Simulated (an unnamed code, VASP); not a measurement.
## Two plane-wave programs on Co2W3

```
Co W
1.0
     2.74795    0.00000    0.00000
    -1.37398    2.37980    0.00000
     0.00000    0.00000   22.29817
Co W
4 6
Direct
  0.33333 0.66667 0.95000
  0.33333 0.66667 0.15000
  0.66667 0.33333 0.85000
  0.66667 0.33333 0.05000
  0.33333 0.66667 0.75000
  0.33333 0.66667 0.35000
  0.33333 0.66667 0.55000
  0.66667 0.33333 0.25000
  0.66667 0.33333 0.45000
  0.66667 0.33333 0.65000
```

Alike in both runs: task single point; functional PBE; k mesh 6 × 6 × 1; occupations gaussian, width 0.1 eV; collinear spin.

|  | VASP | unnamed code |
| --- | --- | --- |
| version | VASP 6.6.1 | unnamed code |
| potentials or method | VASP PAW PBE potentials, release 64 (Co, W_sv) | scalar-relativistic, plane waves, PAW |
| plane-wave cutoff (eV) | 540 | 420 |
| valence electrons in the cell | 120 | 152 |

The unnamed code gave:

| Property | Result |
| --- | --- |
| gap on the k mesh at the Fermi level (eV) | none |
| pressure (GPa) | 8.8 |
| traceless stress, the component that is largest in VASP (GPa) | 3.95 |
| rms of the force components (eV/Å) | 0.983 |
| net moment per atom (μB) | 0.21 |
| size of the moment on the site where the two differ most (μB) | 1.90 |

What did VASP give for the same quantities?

gap on the k mesh at the Fermi level (eV): none; pressure (GPa): 9.6; traceless stress, the component that is largest in VASP (GPa): 4.09; rms of the force components (eV/Å): 0.992; net moment per atom (μB): 0.21; size of the moment on the site where the two differ most (μB): 1.86.

Site moments also hang on the region over which each program counts them. Atom by atom the forces differ by 0.013 eV/Å (rms over components). A gap of «none» marks a metal or a gap that the smearing closes. VASP's potentials hold 120 valence electrons a cell and the unnamed code's 152, so a difference there can come from the potentials and not from the codes. The unnamed code's warnings: seeded moment not kept.

The k mesh is coarse, so the values compare programs but aren't converged. Spin-orbit coupling is off throughout.

Cost of the runs:

|  | VASP | unnamed code |
| --- | --- | --- |
| wall time | not given | 21 s |
| run on | 4 cores (one MPI rank each) | 4 threads |
| processor | Intel Xeon 6975P-C (Granite Rapids) | Intel Xeon at 2.5 GHz (Skylake/Cascade Lake) |
| launch command | `mpirun -np 4 vasp_std > vasp.out` | `dft run input.yaml --threads 4 --pin off --max-ram 8192MiB --backend cpu --events-out ev --progress --plain --runs-dir out` |

Each time is that of a single run on a host shared with other jobs, which can slow it. A run may also have computed things that aren't shown. The unnamed code was a development build.
